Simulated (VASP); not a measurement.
A run of VASP 6.6.1 is set up as follows.

POSCAR

```
InSb
1.0
   -0.0280607582      3.2647310025      3.2927917608
    3.2647310025     -0.0280607582      3.2927917608
    3.2366702443      3.2366702443      0.0000000000
In Sb
1 1
Direct
   -0.0014093804     -0.0014093804      0.0014093804
    0.2514093804      0.2514093804      0.2485906196
```

Contents of INCAR.step1:

```
SYSTEM = InSb
PREC     = Accurate       ! precision mode
ENCUT    = 400            ! plane-wave cutoff, eV
EDIFF    = 1E-5           ! SCF threshold, eV
ISMEAR   = 0              ! smearing method
SIGMA    = 0.01           ! smearing width, eV
LREAL    = .False.        ! projectors in reciprocal space
LASPH    = .True.         ! aspherical terms in the spheres
NELM     = 120            ! most SCF steps
ALGO     = Normal         ! electronic algorithm
ISIF     = 2              ! what is computed and relaxed
LWAVE    = .True.         ! write WAVECAR
LCHARG   = .False.        ! write CHGCAR
GGA      = PE             ! functional
NBANDS   = 16             ! bands
GGA_COMPAT= .False.
```

The input INCAR.step2:

```
SYSTEM = InSb
PREC     = Accurate       ! precision mode
ENCUT    = 400            ! plane-wave cutoff, eV
EDIFF    = 1E-6           ! SCF threshold, eV
ISMEAR   = 0              ! smearing method
SIGMA    = 0.01           ! smearing width, eV
LREAL    = .False.        ! projectors in reciprocal space
LASPH    = .True.         ! aspherical terms in the spheres
NELM     = 120            ! most SCF steps
ALGO     = Normal         ! electronic algorithm
ISIF     = 2              ! what is computed and relaxed
LWAVE    = .False.        ! write WAVECAR
LCHARG   = .False.        ! write CHGCAR
GGA      = PE             ! functional
LHFCALC  = .True.         ! exact exchange
HFSCREEN = 0.2079         ! screening, 1/A
PRECFOCK = Normal       
ISTART   = 1            
NBANDS   = 16             ! bands
GGA_COMPAT= .False.
```

File KPOINTS:

```
Automatic mesh
0
Gamma
  4 4 4
  0 0 0
```

Potentials or basis: VASP PAW PBE potentials, release 64 (In_d, Sb).

Run with:

```console
$ cat potpaw_PBE.64/In_d/POTCAR potpaw_PBE.64/Sb/POTCAR > POTCAR
$ cp INCAR.step1 INCAR
$ mpirun -np 1 vasp_std > vasp.out
$ cp INCAR.step2 INCAR
$ mpirun -np 1 vasp_std > vasp.out
```

**Question.** What does it give for the pressure?

**Answer.** -0.4 GPa.

**Question.** Estimate the largest force.

**Answer.** 0.017 eV/Å.

Stress tensor (GPa, compression positive):
```
-0.25  0.49  0.00
 0.49 -0.25  0.00
 0.00  0.00 -0.57
```

Caveat: the PAW data sets were made with another functional, which shifts forces and pressure a little.

The HSE06 single point behind this (2 atoms in its input) took 30 min of wall time on one MPI rank of virtual AMD Turin. The host was shared with other jobs.
